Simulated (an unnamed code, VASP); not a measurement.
Al3Pd in VASP and in the unnamed code

```xyz
4
Lattice="4.0261 -0.0218 -0.0222 -0.0218 3.9216 0.0237 -0.0222 0.0237 3.9853" Properties=species:S:1:pos:R:3 pbc="T T T"
Al   -0.0767    2.0162    2.0317
Al    2.0440    0.0194    1.9739
Al    1.8776    1.9734    0.0242
Pd    0.0379   -0.0046    0.0283
```

Change from the starting cell: kmesh displaced: [4, 4, 4] Gamma-centred.

Alike in both runs: task single point; functional PBE; k mesh 4 × 4 × 4; occupations gaussian, width 0.1 eV; no spin polarisation.

|  | VASP | unnamed code |
| --- | --- | --- |
| version | VASP 6.6.1 | unnamed code |
| potentials or method | VASP PAW PBE potentials, release 64 (Al, Pd), cutoff 500 eV | scalar-relativistic, plane waves, PAW |
| valence electrons in the cell | 19 | 27 |

|  | VASP | unnamed code | unnamed code less VASP |
| --- | --- | --- | --- |
| gap on the k mesh at the Fermi level (eV) | none | none | - |
| pressure (GPa) | -0.8 | -0.8 | +0.04 |
| traceless stress, the component that is largest in VASP (GPa) | 1.38 | 1.37 | -0.005 |
| rms of the force components (eV/Å) | 0.157 | 0.157 | -0.0006 |

Atom by atom the forces differ by 0.001 eV/Å (rms over components). A gap of «none» marks a metal or a gap that the smearing closes. With one functional, cell and mesh, what is left measures potentials, basis and numerics. VASP's potentials hold 19 valence electrons a cell and the unnamed code's 27, so a difference there can come from the potentials and not from the codes.

The k mesh is coarse, so the values compare programs but aren't converged.
